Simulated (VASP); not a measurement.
A run of VASP 6.6.1:

File INCAR:

```
PREC     = Accurate       # precision mode
ENCUT    = 520            # plane-wave cutoff, eV
EDIFF    = 1E-7           # SCF threshold, eV
ISMEAR   = -1             # smearing method
SIGMA    = 0.05           # smearing width, eV
LREAL    = False          # projectors in reciprocal space
LASPH    = True           # aspherical terms in the spheres
NELM     = 150            # most SCF steps
ALGO     = Normal         # electronic algorithm
ISIF     = 2              # what is computed and relaxed
LWAVE    = False          # write WAVECAR
LCHARG   = False          # write CHGCAR
ISPIN    = 2              # spin polarisation
MAGMOM   = 2 0            # initial moments
LORBIT   = 11             # projections on sites
LMAXMIX  = 4              # l up to which the mixer works
GGA      = PE             # functional
NBANDS   = 19             # bands
```

The input KPOINTS:

```
Automatic mesh
0
Gamma
  18 18 16
```

Contents of POSCAR:

```
TaN
1.0
    2.9379988584      0.0000000000      0.0000000000
   -1.4689994292      2.5443816477      0.0000000000
    0.0000000000      0.0000000000      2.9406600000
Ta N
1 1
Direct
    0.3333333333      0.6666666667      0.5000000000
    0.0000000000      0.0000000000      0.0000000000
```

Potentials or basis: VASP PAW PBE potentials, release 64 (Ta_pv, N).

Run with:

```bash
$ cat potpaw_PBE.64/Ta_pv/POTCAR potpaw_PBE.64/N/POTCAR > POTCAR
$ mpirun -np 1 vasp_std > vasp.out
```

Hardware: 1 thread of Intel Xeon 8259CL (shared host).

Question: Estimate the wall time of this run.

Answer: Wall time 5.9 min on 1 thread of Intel Xeon 8259CL (shared host), peak memory 0.33 GiB. Counts: scf iterations 16, k points 333.
